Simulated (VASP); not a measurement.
Runs of VASP 6.6.1 on InSb. The structure is that of space group F-43m (No. 216), or close to it. The cells are those of the table. 

```csv
task,level,potentials or basis,spin,cell,k mesh,cutoff (eV),smearing,grid for exact exchange (PRECFOCK),share of exact exchange,screening parameter,gap on the mesh (eV),pressure (GPa),relaxed volume (Å³/atom)
single point,LDA,"VASP PAW LDA potentials, release 64 (In_d, Sb)",off,"a = 4.564 Å, angles 60.0°, 2 atoms",6 × 6 × 6,520,fermi-dirac 0.02 eV,-,-,-,none,(c),-
single point,r2SCAN,"VASP PAW PBE potentials, release 64 (In_d, Sb)",off,"a = 4.638 Å, angles 60.0°, 2 atoms",6 × 6 × 6,520,fermi-dirac 0.02 eV,-,-,-,0.01,0.0,-
single point,PBE,"VASP PAW PBE potentials, release 64 (In_d, Sb)","non-collinear, zero start, SOC","a = 4.638 Å, angles 60.0°, 2 atoms",6 × 6 × 6,520,fermi-dirac 0.02 eV,-,-,-,-,1.5,-
relaxation of cell and atoms,PBEsol,"VASP PAW PBE potentials, release 64 (In_d, Sb)",off,"relaxed from a = 4.693 Å, angles 60.0°, 2 atoms",6 × 6 × 6,600,fermi-dirac 0.02 eV,-,-,-,none,0.0,34.72
relaxation of cell and atoms,r2SCAN,"VASP PAW PBE potentials, release 64 (In_d, Sb)",off,"relaxed from a = 4.693 Å, angles 60.0°, 2 atoms",6 × 6 × 6,600,fermi-dirac 0.02 eV,-,-,-,0.01,0.0,35.28
single point,HSE06,"VASP PAW PBE potentials, release 64 (In_d, Sb)",off,"a = 4.638 Å, angles 60.0°, 2 atoms",4 × 4 × 4,520,fermi-dirac 0.02 eV,Normal,0.25,0.2079 1/Å,(b),-0.6,-
relaxation of cell and atoms,LDA,"VASP PAW LDA potentials, release 64 (In_d, Sb)",off,"relaxed from a = 4.693 Å, angles 60.0°, 2 atoms",6 × 6 × 6,600,fermi-dirac 0.02 eV,-,-,-,none,0.0,33.67
single point,PBE0,"VASP PAW PBE potentials, release 64 (In_d, Sb)",off,"a = 4.638 Å, angles 60.0°, 2 atoms",4 × 4 × 4,520,gaussian 0.01 eV,Normal,0.25,-,0.99,(a),-
```

Task: Estimate the missing entries.

Result: (a) -0.8; (b) 0.32; (c) 0.1.

Caveats: spin-orbit coupling is left out, which moves the levels of the heavy elements (at least some runs); semilocal functionals underestimate gaps, and a narrow one can read as zero (at least some runs); the PAW data sets were made with another functional, which shifts forces and pressure a little (at least some runs); the smearing spreads over this small gap (at least some runs).

A k mesh can miss the band edges, and rows without SOC leave out spin-orbit coupling on In, Sb.

A gap of «none» marks levels without a gap at the run's occupations.

Cost: 8 timed runs behind this (inputs of 2 atoms) needed 8.8 s to 7.7 min of wall time each (median 48 s), on one MPI rank of Intel Xeon 6975P-C (Granite Rapids). For example: LDA single point, 8.8 s; LDA cell relaxation, 24 s; r2SCAN single point, 35 s; PBE single point with spin-orbit coupling, 61 s; HSE06 single point, 6.4 min; PBE0 single point, 7.7 min. Launch command of the longest: `mpirun -np 1 vasp_std > vasp.out`. This isn't a like-for-like benchmark. The hosts were shared, so the times are rough.
